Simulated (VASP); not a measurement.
A run of VASP 6.6.1:

File INCAR:

```
SYSTEM = SiB2
  PREC = Accurate
  ENCUT = 500
  EDIFF = 1E-6
  ISMEAR = 0
  SIGMA = 0.2
  LREAL = .False.
  LASPH = .True.
  NELM = 120
  ALGO = Normal
  ISIF = 2
  LWAVE = .False.
  LCHARG = .True.
  GGA = PE
  LELF = .True.
  LVHAR = .True.
  NBANDS = 19
  GGA_COMPAT = .False.
```

File KPOINTS:

```
regular mesh
0
Gamma
  4 4 4
  0 0 0
```

File POSCAR:

```
SiB2
1.0
    3.2400338833      0.0000000000      0.0000000000
    0.0000000000      4.2218708382      0.0000000000
    0.0000000000      0.0000000000      4.2224015450
Si B
2 4
Direct
    0.5000000000      0.0000000000      0.2499971550
    0.0000000000      0.5000000000      0.7500028450
    0.2499991879      0.0000000000      0.7500151859
    0.7500008121      0.0000000000      0.7500151859
    0.7499991879      0.5000000000      0.2499848141
    0.2500008121      0.5000000000      0.2499848141
```

Potentials or basis: VASP PAW PBE potentials, release 64 (Si, B).

Command:

```bash
$ cat potpaw_PBE.64/Si/POTCAR potpaw_PBE.64/B/POTCAR > POTCAR
$ mpirun -np 1 vasp_std > vasp.out
```

Hardware: 1 thread of Intel(R) Xeon(R) Processor (Emerald Rapids), with other jobs on the host.

Q: Estimate the wall time of this run.

A: Run time: 14 s on 1 thread of Intel(R) Xeon(R) Processor (Emerald Rapids) (shared host), peak memory 0.16 GiB. Counts: scf iterations 12, k points 27.
